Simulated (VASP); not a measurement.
CdCl, 2 atoms in the cell. The structure is cubic, space group F-43m (No. 216). Conventional cell: a = 6.019 Å, b = 6.019 Å, c = 6.019 Å, α = 90.00°, β = 90.00°, γ = 90.00°. Cd (site symmetry -43m) has 4 Cl at 2.61 Å within 3.4 Å. Cl (site symmetry -43m) has 4 Cd at 2.61 Å within 3.4 Å. 

| Quantity | Value |
| --- | --- |
| Program | VASP 6.6.1 |
| Task | single point |
| Functional | r2SCAN |
| Potentials or basis | VASP PAW PBE potentials, release 64 (Cd, Cl) |
| Cutoff | 550 eV |
| k mesh | 10 × 10 × 10 |
| Occupations | fermi-dirac, width 0.0191 eV |
| Spin | no spin polarisation |
| Dipole correction | no |
| Further INCAR settings | ALGO = Normal; EDIFF = 1e-06; NBANDS = 16 |

Potentials or basis: VASP PAW PBE potentials, release 64 (Cd, Cl).

Run with:

```bash
$ cat potpaw_PBE.64/Cd/POTCAR potpaw_PBE.64/Cl/POTCAR > POTCAR
$ cp INCAR.step1 INCAR
$ mpirun -np 1 vasp_std > vasp.out
$ cp INCAR.step2 INCAR
$ mpirun -np 1 vasp_std > vasp.out
```

Hardware: 1 thread of Intel Xeon 8481C, on a shared host.

Q: How long does it take, and how much memory?

A: Wall time 4.8 min on 1 thread of Intel Xeon 8481C, on a shared host, peak memory 0.24 GiB. Counts: k points 47.
